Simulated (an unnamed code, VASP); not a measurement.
# Al36CN36O: VASP beside the unnamed code

```
Al N C O
1.0
     9.33600    0.00000    0.00000
     0.00000    9.96400    0.00000
     0.00000    0.00000   21.78850
Al N C O
36 36 1 1
Cartesian
  1.5560 0.0000 2.5000
  0.0000 2.4910 3.3984
  0.0004 0.0513 5.2129
  1.5670 2.5545 6.0747
  1.5303 0.0347 7.9281
  0.0026 2.6725 8.5178
  1.5560 4.9820 2.5000
  0.0000 7.4730 3.3984
  0.0013 5.0272 5.2176
  1.5584 7.5182 6.0619
  1.5792 4.9805 7.9774
  0.0018 7.6375 8.5311
  4.6680 0.0000 2.5000
  3.1120 2.4910 3.3984
  3.1120 0.0525 5.2078
  4.6570 2.5545 6.0747
  4.6938 0.0346 7.9282
  3.1120 2.5791 8.6924
  4.6680 4.9820 2.5000
  3.1120 7.4730 3.3984
  3.1120 5.0280 5.2151
  4.6656 7.5183 6.0619
  4.6448 4.9805 7.9774
  3.1120 7.6654 8.5492
  7.7800 0.0000 2.5000
  6.2240 2.4910 3.3984
  6.2236 0.0513 5.2129
  7.7800 2.5435 6.0577
  7.7800 0.0178 7.9700
  6.2214 2.6726 8.5179
  7.7800 4.9820 2.5000
  6.2240 7.4730 3.3984
  6.2227 5.0272 5.2176
  7.7800 7.5313 6.0601
  7.7800 5.0000 7.9605
  6.2222 7.6373 8.5311
  1.5560 1.8782 2.5000
  0.0000 4.3692 3.3984
  0.0062 1.9429 5.2343
  1.5580 4.4472 6.0788
  1.5507 1.9219 7.8941
  0.0017 4.4306 8.7344
  1.5560 6.8602 2.5000
  0.0000 9.3512 3.3984
  -0.0001 6.9221 5.2358
  1.5605 9.4128 6.0738
  1.5723 6.9057 7.9218
  0.0043 9.3965 8.7398
  4.6680 1.8782 2.5000
  3.1120 4.3692 3.3984
  3.1120 1.9404 5.2290
  4.6660 4.4472 6.0788
  4.6734 1.9219 7.8942
  3.1120 4.3755 8.7560
  4.6680 6.8602 2.5000
  3.1120 9.3512 3.3984
  3.1120 6.9208 5.2313
  4.6635 9.4129 6.0738
  4.6516 6.9057 7.9218
  3.1120 9.4534 8.7551
  7.7800 1.8782 2.5000
  6.2240 4.3692 3.3984
  6.2178 1.9429 5.2343
  7.7800 4.4371 6.0746
  7.7799 1.9183 7.9085
  6.2222 4.4307 8.7344
  7.7800 6.8602 2.5000
  6.2240 9.3512 3.3984
  6.2241 6.9221 5.2358
  7.7800 9.4242 6.0783
  7.7800 6.9014 7.9050
  6.2197 9.3963 8.7398
  3.1121 1.1793 10.3171
  3.1121 0.7645 11.3860
```

Alike in both runs: task single point; functional PBE; dispersion D4; k mesh 1 × 1 × 1; occupations gaussian, width 0.03 eV; no spin polarisation.

|  | VASP | unnamed code |
| --- | --- | --- |
| version | VASP 6.6.1 | unnamed code |
| potentials or method | VASP PAW PBE potentials, release 64 (Al, N_h, C_h, O_h) | scalar-relativistic, plane waves, PAW |
| plane-wave cutoff (eV) | 1000 | 420 |
| valence electrons in the cell | 298 | 298 |

|  | VASP | unnamed code | unnamed code less VASP |
| --- | --- | --- | --- |
| rms of the force components (eV/Å) | 0.581 | 0.582 | +0.0008 |

The unnamed code's warnings: near symmetry operation missed by atoms.

The k mesh is coarse, so the values compare programs but aren't converged.

Time and hardware:

|  | VASP | unnamed code |
| --- | --- | --- |
| wall time | not given | 2 s |
| run on | 1 core | 4 threads |
| processor | Intel Xeon Platinum 8488C (Sapphire Rapids) | AMD EPYC 7R13 (Zen 3) |
| GPUs | none | 1 NVIDIA H100 GPU |
| launch command | `mpirun -np 1 vasp_gam > vasp.out` | not recorded |

Each run was timed once on a shared host, so it is rough. A run may also have computed things that aren't shown. The unnamed code was a development build. These times show the scale of the cost.
